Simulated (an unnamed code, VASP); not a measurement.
# Two plane-wave programs on Hg

The input INCAR:

```
SYSTEM = Hg
PREC     = Accurate       ! precision mode
ENCUT    = 600            ! plane-wave cutoff, eV
EDIFF    = 1E-7           ! SCF threshold, eV
ISMEAR   = 0              ! smearing method
SIGMA    = 0.1            ! smearing width, eV
LREAL    = .FALSE.        ! projectors in reciprocal space
LASPH    = .TRUE.         ! aspherical terms in the spheres
NELM     = 60             ! most SCF steps
ALGO     = Fast           ! electronic algorithm
ISIF     = 3              ! what is computed and relaxed
LWAVE    = .FALSE.        ! write WAVECAR
LCHARG   = .FALSE.        ! write CHGCAR
GGA      = PE             ! functional
IBRION   = 2              ! ionic algorithm
NSW      = 100            ! ionic steps
EDIFFG   = -0.01          ! ionic threshold
```

The input KPOINTS:

```
Automatic mesh
0
G
  10 10 10
  0 0 0
```

The input POSCAR:

```
Hg
1.0
    4.7447779773      0.0000000000      0.0000000000
    0.0000000000      4.7447779773      0.0000000000
    0.0000000000      0.0000000000      4.7447779773
Hg
3
Direct
    0.5000000000      0.0000000000      0.0000000000
    0.0000000000      0.5000000000      0.0000000000
    0.0000000000      0.0000000000      0.5000000000
```

Input for the unnamed code:

```yaml
crystal:
  lattice:
    - [4.7447779773, 0.0, 0.0]
    - [0.0, 4.7447779773, 0.0]
    - [0.0, 0.0, 4.7447779773]
  atoms:
    - { symbol: Hg, position: [0.5, 0.0, 0.0] }
    - { symbol: Hg, position: [0.0, 0.5, 0.0] }
    - { symbol: Hg, position: [0.0, 0.0, 0.5] }
basis:
  ecutwfc: 420
kpoints:
  mp_grid: { grid: [10, 10, 10] }
hamiltonian:
  xc: pbe
scf:
  occupations: { method: gaussian, width: 0.1 }
output:
  forces: true
  stress: true
  eigenvalues: true
relax:
  adjacent_minimum: "off"
  f_tol: 0.01
  max_steps: 80
  cell: { stress_tol: 0.05 }
```

Alike in both runs: task relaxation of cell and atoms; functional PBE; k mesh 10 × 10 × 10; occupations gaussian, width 0.1 eV; no spin polarisation.

```csv
,VASP,unnamed code
version,VASP 6.6.1,unnamed code
potentials or method,"VASP PAW PBE potentials, release 64 (Hg)","scalar-relativistic, plane waves, PAW"
plane-wave cutoff (eV),600,420
valence electrons in the cell,36,60
```

VASP gave:

| Property | Result |
| --- | --- |
| gap on the k mesh at the Fermi level, each at its own relaxed structure (eV) | none |
| relaxed volume (Å³/atom) | 36.10 |
| relaxed length of the cell vector where the two differ most in proportion (Å) | 4.767 |

Task: Which values does the unnamed code return?

Result: gap on the k mesh at the Fermi level, each at its own relaxed structure (eV): none; relaxed volume (Å³/atom): 35.61; relaxed length of the cell vector where the two differ most in proportion (Å): 4.745.

A gap of «none» marks a metal or a gap that the smearing closes. VASP's potentials hold 36 valence electrons a cell and the unnamed code's 60, so a difference there can come from the potentials and not from the codes.

Neither program's run includes spin-orbit coupling.

Cost of the runs:

|  | unnamed code | VASP |
| --- | --- | --- |
| wall time | 19 s | not given |
| run on | 1 thread | 1 core |
| processor | Arm Neoverse V1 | Intel Xeon Platinum 8259CL (Skylake/Cascade Lake) |
| launch command | `dft run input.yaml --threads 1 --pin off --max-ram 2560MiB --backend cpu --events-out ev --progress --plain --runs-dir out` | `mpirun -np 1 vasp_std > vasp.out` |

Each time is that of a single run on a host shared with other jobs, which can slow it. The unnamed code's time covers its whole relaxation, of 2 steps. The unnamed code was a development build. These times show the scale of the cost.
